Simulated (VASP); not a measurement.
# Co3O4 (Fd-3m) in VASP: further runs

Runs on Co3O4. Level: PBEsol. Tasks: single point, relaxation of the atoms.

Everything below comes from runs of VASP 6.6.1. Logs are shortened: lines on timing, memory, paths and dates and some standing lists are left out, and cuts for length are marked.

## Step 1: The cell of the first run

Symmetry: Fd-3m, No. 227, cubic system. Conventional cell: a = 7.984 Å, b = 7.984 Å, c = 7.984 Å, α = 90.00°, β = 90.00°, γ = 90.00°. Co (site symmetry -3m) has 6 O at 1.90 Å within 2.5 Å. Co (site symmetry -43m) has 4 O at 1.90 Å within 2.5 Å. Within 2.6 Å of O (site symmetry 3m) lie 4 Co at 1.90 Å and 3 O at 2.54 Å.

## Step 2: Single point, PBEsol, collinear spin

INCAR reads:

```
ALGO     = Normal         # electronic algorithm
EDIFF    = 1E-7           # SCF threshold, eV
ENCUT    = 520            # plane-wave cutoff, eV
GGA      = PS             # functional
ISIF     = 2              # what is computed and relaxed
ISMEAR   = 0              # smearing method
ISPIN    = 2              # spin polarisation
LASPH    = T              # aspherical terms in the spheres
LCHARG   = F              # write CHGCAR
LMAXMIX  = 4              # l up to which the mixer works
LORBIT   = 11             # projections on sites
LREAL    = F              # projectors in reciprocal space
LWAVE    = F              # write WAVECAR
MAGMOM   = 0.12 0.12 0.12 0.12 2.35 2.35 0 0 0 0 0 0 0 0 # initial moments
NBANDS   = 68             # bands
NELM     = 150            # most SCF steps
PREC     = Accurate       # precision mode
SIGMA    = 0.01           # smearing width, eV
```

KPOINTS reads:

```
k-points
0
Gamma
  8 8 8
```

POSCAR reads:

```
Co3O4
1.0
    0.0000000000      3.9920167869      3.9920167869
    3.9920167869      0.0000000000      3.9920167869
    3.9920167869      3.9920167869      0.0000000000
Co O
6 8
Direct
    0.6250000000      0.6250000000      0.6250000000
    0.1250000000      0.6250000000      0.6250000000
    0.6250000000      0.6250000000      0.1250000000
    0.6250000000      0.1250000000      0.6250000000
    0.0000000000      0.0000000000      0.0000000000
    0.2500000000      0.2500000000      0.2500000000
    0.3874508323      0.3874508323      0.3874508323
    0.4123524968      0.8625491677      0.8625491677
    0.3874508323      0.3874508323      0.8376475032
    0.8625491677      0.4123524968      0.8625491677
    0.8376475032      0.3874508323      0.3874508323
    0.8625491677      0.8625491677      0.8625491677
    0.3874508323      0.8376475032      0.3874508323
    0.8625491677      0.8625491677      0.4123524968
```

Potentials or basis: VASP PAW PBE potentials, release 64 (Co, O).

The run is started by

```bash
cat potpaw_PBE.64/Co/POTCAR potpaw_PBE.64/O/POTCAR > POTCAR
mpirun -np 1 vasp_std > vasp.out
```

OUTCAR:

```text
EDIFF = 1E-7
   ENCUT = 520
   GGA = PS
   ISIF = 2
   ISMEAR = 0
   ISPIN = 2
   LASPH = T
   LORBIT = 11
   LREAL = F
   NELM = 150
   PREC = Accurate

 ion  position               nearest neighbor table
   1  0.625  0.625  0.625-   8 1.90   9 1.90  10 1.90  11 1.90  13 1.90  14 1.90   2 2.82   3 2.82
                             4 2.82   3 2.82   4 2.82   2 2.82
   2  0.125  0.625  0.625-   7 1.90  12 1.90  10 1.90   9 1.90  13 1.90  14 1.90   1 2.82   3 2.82
                             4 2.82   1 2.82   3 2.82   4 2.82
   3  0.625  0.625  0.125-   7 1.90  12 1.90  10 1.90  11 1.90   8 1.90  13 1.90   1 2.82   1 2.82
                             2 2.82   4 2.82   4 2.82   2 2.82
   4  0.625  0.125  0.625-   7 1.90  12 1.90   9 1.90  11 1.90   8 1.90  14 1.90   1 2.82   3 2.82
                             1 2.82   2 2.82   3 2.82   2 2.82
   5  0.000  0.000  0.000-   8 1.90  10 1.90  14 1.90  12 1.90
   6  0.250  0.250  0.250-   9 1.90  11 1.90  13 1.90   7 1.90
   7  0.387  0.387  0.387-   6 1.90   4 1.90   2 1.90   3 1.90
   8  0.412  0.863  0.863-   5 1.90   1 1.90   4 1.90   3 1.90
   9  0.387  0.387  0.838-   6 1.90   1 1.90   4 1.90   2 1.90
  10  0.863  0.412  0.863-   5 1.90   1 1.90   3 1.90   2 1.90
  11  0.838  0.387  0.387-   6 1.90   1 1.90   4 1.90   3 1.90
  12  0.863  0.863  0.863-   5 1.90   4 1.90   2 1.90   3 1.90
  13  0.387  0.838  0.387-   6 1.90   1 1.90   3 1.90   2 1.90
  14  0.863  0.863  0.412-   5 1.90   1 1.90   4 1.90   2 1.90

  LATTYP: Found a face centered cubic cell.
 ALAT       =     7.9840335738

  Lattice vectors:

 A1 = (   0.0000000000,   3.9920167869,   3.9920167869)
 A2 = (   3.9920167869,   0.0000000000,   3.9920167869)
 A3 = (   3.9920167869,   3.9920167869,   0.0000000000)

Analysis of symmetry for initial positions (statically):
=====================================================================
 Subroutine PRICEL returns:
 Original cell was already a primitive cell.

 Routine SETGRP: Setting up the symmetry group for a
 face centered cubic supercell.

 Subroutine GETGRP returns: Found 48 space group operations
 (whereof 24 operations were pure point group operations)
 out of a pool of 48 trial point group operations.

The static configuration has the point symmetry T_d .
 The point group associated with its full space group is O_h .

Analysis of symmetry for dynamics (positions and initial velocities):
=====================================================================
 Subroutine PRICEL returns:
 Original cell was already a primitive cell.

 Routine SETGRP: Setting up the symmetry group for a
 face centered cubic supercell.

 Subroutine GETGRP returns: Found 48 space group operations
 (whereof 24 operations were pure point group operations)
 out of a pool of 48 trial point group operations.

The dynamic configuration has the point symmetry T_d .
 The point group associated with its full space group is O_h .

Analysis of structural, dynamic, and magnetic symmetry:
=====================================================================
 Subroutine PRICEL returns:
 Original cell was already a primitive cell.

 Routine SETGRP: Setting up the symmetry group for a
 face centered cubic supercell.

 Subroutine GETGRP returns: Found 48 space group operations
 (whereof 24 operations were pure point group operations)
 out of a pool of 48 trial point group operations.

The overall configuration has the point symmetry T_d .
 The point group associated with its full space group is O_h .

 Subroutine INISYM returns: Found 48 space group operations
 (whereof 24 operations are pure point group operations),
 and found     1 'primitive' translations

----------------------------------------------------------------------------------------

                                     Primitive cell

  volume of cell :     127.2351

  direct lattice vectors                    reciprocal lattice vectors
     0.000000000  3.992016787  3.992016787    -0.125249974  0.125249974  0.125249974
     3.992016787  0.000000000  3.992016787     0.125249974 -0.125249974  0.125249974
     3.992016787  3.992016787  0.000000000     0.125249974  0.125249974 -0.125249974

  length of vectors
     5.645564281  5.645564281  5.645564281     0.216939319  0.216939319  0.216939319

[... 110 lines left out ...]
   ISIF   =      2    stress and relaxation
   ISYM   =      2    0-nonsym 1-usesym 2-fastsym
   POTIM  = 0.5000    time-step for ionic-motion
   TEBEG  =    0.0;   TEEND  =   0.0 temperature during run
   PSTRESS=    0.0 pullay stress
   NELECT =     102.0000    total number of electrons
   NUPDOWN=      -1.0000    fix difference up-down
   EMIN   =  10.00;   EMAX   =-10.00  energy-range for DOS
   EFERMI =   0.00;   METHOD = LEGACY
   ISMEAR =     0;   SIGMA  =   0.01  broadening in eV -4-tet -1-fermi 0-gaus
   EFERMI_NEDOS =   21; number of points for ismear=-14 and -15
   IALGO  =     38    algorithm
   IMIX   =      4    mixing-type and parameters
     AMIX     =   0.40;   BMIX     =  1.00
     AMIX_MAG =   1.60;   BMIX_MAG =  1.00
  volume/ion in A,a.u.               =       9.09        61.33
  Fermi-wavevector in a.u.,A,eV,Ry     =   1.520801  2.873898 31.468060  2.312837
  Thomas-Fermi vector in A             =   2.629603
   LORBIT       =     11    0 simple, 1 ext, 2 COOP (PROOUT), +10 PAW based schemes
   GGA     = PS    functional components
   LHFCALC =     F    Hartree Fock is set to
   AEXX    =    0.0000 exact exchange contribution
   IVDW    =     0    specifies the selected vdW correction
   LEPSILON=     F    determine dielectric tensor
   LRPA    =     F    only Hartree local field effects (RPA)
 spin polarized calculation
 Gauss-broadening in eV      SIGMA  =   0.01
  energy-cutoff  :      520.00
  volume of cell :      127.24
 maximum number of plane-waves:      3479
 NGX is ok and might be reduce to    42

 number of electron     101.9999978 magnetization       5.9993442

 Free energy of the ion-electron system (eV)
  ---------------------------------------------------
  ext. energy  EPLUGINS =         0.00000000
  ---------------------------------------------------
  free energy    TOTEN  =      -103.04812750 eV

  energy without entropy =     -103.04812750  energy(sigma->0) =     -103.04812750

 E-fermi :   7.3875     XC(G=0): -12.5437

 val. band max:        7.3324464813   @ k =  -0.2500   0.3750   0.1250
 cond. band min:       7.4496341391   @ k =   0.0000   0.0000   0.0000
 fundamental gap:      0.1171876578
 Fermi energy:         7.3875146434

 spin component 1

 k-point     1 :       0.0000    0.0000    0.0000
  band No.  band energies     occupation
      1     -13.7296      1.00000
      2     -12.1787      1.00000
      3     -11.8921      1.00000
      4     -11.8921      1.00000
      5     -11.8921      1.00000
      6     -11.8460      1.00000
[... 1573 lines left out ...]
     62       9.0687      0.00000
     63      13.1217      0.00000

 [... further k-points ...]

 spin component 2

 k-point     1 :       0.0000    0.0000    0.0000
  band No.  band energies     occupation
      1     -13.5918      1.00000
      2     -12.0286      1.00000
      3     -11.7370      1.00000
      4     -11.7370      1.00000
      5     -11.7370      1.00000
      6     -11.6886      1.00000
[... 1573 lines left out ...]
     62       9.5653      0.00000
     63      13.6527      0.00000

 [... further k-points ...]

 [bands above 63 left out]

------------------------ aborting loop because EDIFF is reached ----------------------------------------

  FORCE on cell =-STRESS in cart. coord.  units (eV):
  Direction    XX          YY          ZZ          XY          YZ          ZX
  --------------------------------------------------------------------------------------
  -------------------------------------------------------------------------------------
  Total       -0.1507400     -0.1507400     -0.1507400      0.0000000      0.0000000      0.0000000
  in kB       -1.8981568     -1.8981568     -1.8981568      0.0000000      0.0000000      0.0000000
  external PRESSURE =      -1.8981568 kB  Pullay stress =       0.0000000 kB

 VOLUME and BASIS-vectors are now :
 -----------------------------------------------------------------------------
  energy-cutoff  :      520.00
  volume of cell :      127.24
      direct lattice vectors                 reciprocal lattice vectors
     0.000000000  3.992016787  3.992016787    -0.125249974  0.125249974  0.125249974
     3.992016787  0.000000000  3.992016787     0.125249974 -0.125249974  0.125249974
     3.992016787  3.992016787  0.000000000     0.125249974  0.125249974 -0.125249974

 POSITION                                       TOTAL-FORCE (eV/Angst)
 -----------------------------------------------------------------------------------
      4.99002      4.99002      4.99002         0.000000     -0.000000     -0.000000
      4.99002      2.99401      2.99401        -0.000000     -0.000000     -0.000000
      2.99401      2.99401      4.99002        -0.000000     -0.000000     -0.000000
      2.99401      4.99002      2.99401        -0.000000     -0.000000     -0.000000
      0.00000      0.00000      0.00000        -0.000000     -0.000000     -0.000000
      1.99601      1.99601      1.99601        -0.000000     -0.000000     -0.000000
      3.09342      3.09342      3.09342        -0.015992     -0.015992     -0.015992
      6.88662      5.08943      5.08943         0.015992     -0.015992     -0.015992
      4.89061      4.89061      3.09342         0.015992      0.015992     -0.015992
      5.08943      6.88662      5.08943        -0.015992      0.015992     -0.015992
      3.09342      4.89061      4.89061        -0.015992      0.015992      0.015992
      6.88662      6.88662      6.88662         0.015992      0.015992      0.015992
      4.89061      3.09342      4.89061         0.015992     -0.015992      0.015992
      5.08943      5.08943      6.88662        -0.015992     -0.015992      0.015992
 -----------------------------------------------------------------------------------
    total drift:                               -0.000000     -0.000000     -0.000000

  FREE ENERGIE OF THE ION-ELECTRON SYSTEM (eV)
  ---------------------------------------------------
  free  energy   TOTEN  =      -103.0481274990 eV

  energy  without entropy=     -103.0481274990  energy(sigma->0) =     -103.04812750

 total charge

# of ion       s       p       d       tot
------------------------------------------
    1        0.432   0.671   7.363   8.466
    2        0.432   0.671   7.363   8.466
    3        0.432   0.671   7.363   8.466
    4        0.432   0.671   7.363   8.466
    5        0.384   0.498   7.217   8.098
    6        0.384   0.498   7.217   8.098
    7        1.555   3.439   0.000   4.995
    8        1.555   3.439   0.000   4.995
    9        1.555   3.439   0.000   4.995
   10        1.555   3.439   0.000   4.995
   11        1.555   3.439   0.000   4.995
   12        1.555   3.439   0.000   4.995
   13        1.555   3.439   0.000   4.995
   14        1.555   3.439   0.000   4.995
--------------------------------------------------
tot         14.939  31.195  43.883  90.017

 magnetization (x)

# of ion       s       p       d       tot
------------------------------------------
    1        0.006   0.011   0.123   0.139
    2        0.006   0.011   0.123   0.139
    3        0.006   0.011   0.123   0.139
    4        0.006   0.011   0.123   0.139
    5        0.009   0.068   2.201   2.278
    6        0.009   0.068   2.201   2.278
    7        0.006   0.073   0.000   0.079
    8        0.006   0.073   0.000   0.079
    9        0.006   0.073   0.000   0.079
   10        0.006   0.073   0.000   0.079
   11        0.006   0.073   0.000   0.079
   12        0.006   0.073   0.000   0.079
   13        0.006   0.073   0.000   0.079
   14        0.006   0.073   0.000   0.079
--------------------------------------------------
tot          0.089   0.759   4.893   5.741
```

Wall time 8.8 min (1 thread of Intel Xeon 6975P-C (Granite Rapids), shared host); peak memory 0.53 GiB.

Results:

| Quantity | Value |
| --- | --- |
| Free energy | -103.0481 eV |
| Pressure | -0.2 GPa |
| Largest force | 0.028 eV/Å |
| Band gap on the k mesh | 0.12 eV (least direct gap 0.25 eV) |
| Net moment | 6.00 μB per cell |
| Site moments | Co +0.14, +2.28 (each value once); O +0.08 μB |
| Valence electrons inside the program's atomic spheres | Co 8.47, 8.10 (each value once); O 5.00 |

Forces on the atoms (eV/Å):
```
Co   0.000  0.000  0.000
Co   0.000  0.000  0.000
Co   0.000  0.000  0.000
Co   0.000  0.000  0.000
Co   0.000  0.000  0.000
Co   0.000  0.000  0.000
O   -0.016 -0.016 -0.016
O    0.016 -0.016 -0.016
O    0.016  0.016 -0.016
O   -0.016  0.016 -0.016
O   -0.016  0.016  0.016
O    0.016  0.016  0.016
O    0.016 -0.016  0.016
O   -0.016 -0.016  0.016
```

Levels at points of the mesh, in eV from the valence-band top:
Spin up:
| k point | band 50 | band 51 | band 52 | band 53 | band 54 | band 55 | band 56 | band 57 | band 58 | band 59 |
| --- | --- | --- | --- | --- | --- | --- | --- | --- | --- | --- |
| (0.00, 0.00, 0.00) | -0.73 | -0.73 | -0.58 | -0.58 | -0.58 | 1.67 | 1.67 | 1.67 | 1.70 | 1.70 |
| (0.50, 0.00, 0.00) | -0.57 | -0.57 | -0.45 | -0.45 | -0.29 | 1.17 | 1.35 | 1.35 | 1.38 | 1.38 |
| (0.50, 0.50, 0.00) | -0.49 | -0.30 | -0.30 | -0.17 | -0.17 | 0.72 | 0.72 | 1.04 | 1.04 | 1.59 |
Spin down:
```csv
k point,band 46,band 47,band 48,band 49,band 50,band 51
"(0.00, 0.00, 0.00)",-0.44,-0.25,-0.25,0.12,0.12,0.12
"(0.50, 0.00, 0.00)",-0.34,-0.13,-0.13,0.62,0.62,0.82
"(0.50, 0.50, 0.00)",-0.32,-0.11,-0.11,0.34,0.34,0.42
```

Caveat: the PAW data sets were made with another functional, which shifts forces and pressure a little. A k mesh can miss the band edges.

## Step 3: Relaxation of the atoms, PBEsol, collinear spin (8.54 Å³/atom)

This run uses another cell than the first one, of 8.54 Å³/atom.

INCAR reads:

```
ALGO = Normal ; EDIFF = 1E-6
EDIFFG = -0.01 ; ENCUT = 520
GGA = PS ; IBRION = 2
ISIF = 2 ; ISMEAR = 0
ISPIN = 2 ; KPAR = 8
LASPH = T ; LCHARG = F
LMAXMIX = 4 ; LORBIT = 11
LREAL = F ; LWAVE = F
MAGMOM = 0.13 0.13 0.13 0.13 2.31 2.31 0 0 0 0 0 0 0 0 ; NELM = 150
NSW = 50 ; PREC = Accurate
SIGMA = 0.01
```

KPOINTS is that of step 2.

POSCAR reads:

```
Co3O4
1.0
    0.0000000000      3.9105241902      3.9105241902
    3.9105241902      0.0000000000      3.9105241902
    3.9105241902      3.9105241902      0.0000000000
Co O
6 8
Direct
    0.6250000000      0.6250000000      0.6250000000
    0.1250000000      0.6250000000      0.6250000000
    0.6250000000      0.6250000000      0.1250000000
    0.6250000000      0.1250000000      0.6250000000
    0.0000000000      0.0000000000      0.0000000000
    0.2500000000      0.2500000000      0.2500000000
    0.3870005592      0.3870005592      0.3870005592
    0.4110016776      0.8629994408      0.8629994408
    0.3870005592      0.3870005592      0.8389983224
    0.8629994408      0.4110016776      0.8629994408
    0.8389983224      0.3870005592      0.3870005592
    0.8629994408      0.8629994408      0.8629994408
    0.3870005592      0.8389983224      0.3870005592
    0.8629994408      0.8629994408      0.4110016776
```

Potentials or basis: VASP PAW PBE potentials, release 64 (Co, O).

The run is started by

```bash
cat potpaw_PBE.64/Co/POTCAR potpaw_PBE.64/O/POTCAR > POTCAR
mpirun -np 8 vasp_std > vasp.out
```

Wall time 5 min (8 MPI ranks of AMD EPYC 9R14 (Zen 4), shared host); peak memory 0.52 GiB.

The run converged. Its results:

- Free energy: -102.6651 eV
- Energy gained by relaxing: 0.4 meV/atom
- Ionic steps: 3
- Pressure after relaxing: 16.8 GPa
- Band gap on the k mesh: 0.07 eV (least direct gap 0.23 eV)
- Net moment: 6.00 μB per cell
- Site moments: Co +0.16, +2.21 (each value once); O +0.08 μB
- Valence electrons inside the program's atomic spheres: Co 8.63, 8.29 (each value once); O 5.03

Step by step:
```
step  energy change (eV)  largest force (eV/Å)  pressure (GPa)
   1              0.0000                0.2072           17.20
   2             -0.0049                0.0827           16.64
   3             -0.0059                0.0001           16.77
```

Final structure:
```
CELL_PARAMETERS angstrom
0.00000 3.91052 3.91052
3.91052 0.00000 3.91052
3.91052 3.91052 0.00000
ATOMIC_POSITIONS crystal
Co 0.62500 0.62500 0.62500
Co 0.12500 0.62500 0.62500
Co 0.62500 0.62500 0.12500
Co 0.62500 0.12500 0.62500
Co 0.00000 0.00000 0.00000
Co 0.25000 0.25000 0.25000
O 0.38648 0.38648 0.38648
O 0.40943 0.86352 0.86352
O 0.38648 0.38648 0.84057
O 0.86352 0.40943 0.86352
O 0.84057 0.38648 0.38648
O 0.86352 0.86352 0.86352
O 0.38648 0.84057 0.38648
O 0.86352 0.86352 0.40943
```

Levels at points of the mesh, in eV from the valence-band top:
Spin up:
| k point | band 52 | band 53 | band 54 | band 55 | band 56 | band 57 |
| --- | --- | --- | --- | --- | --- | --- |
| (0.00, 0.00, 0.00) | -0.61 | -0.61 | -0.61 | 1.77 | 1.77 | 1.77 |
| (0.50, 0.00, 0.00) | -0.45 | -0.45 | -0.25 | 1.31 | 1.45 | 1.45 |
| (0.50, 0.50, 0.00) | -0.29 | -0.17 | -0.17 | 0.82 | 0.82 | 1.10 |
Spin down:
| k point | band 45 | band 46 | band 47 | band 48 | band 49 | band 50 | band 51 | band 52 |
| --- | --- | --- | --- | --- | --- | --- | --- | --- |
| (0.00, 0.00, 0.00) | -0.47 | -0.47 | -0.29 | -0.29 | 0.07 | 0.07 | 0.07 | 1.56 |
| (0.50, 0.00, 0.00) | -0.50 | -0.40 | -0.17 | -0.17 | 0.62 | 0.62 | 0.83 | 0.83 |
| (0.50, 0.50, 0.00) | -0.37 | -0.37 | -0.13 | -0.13 | 0.37 | 0.37 | 0.37 | 0.37 |

Caveat: the PAW data sets were made with another functional, which shifts forces and pressure a little.

(Part 1 of 2 ends here.)
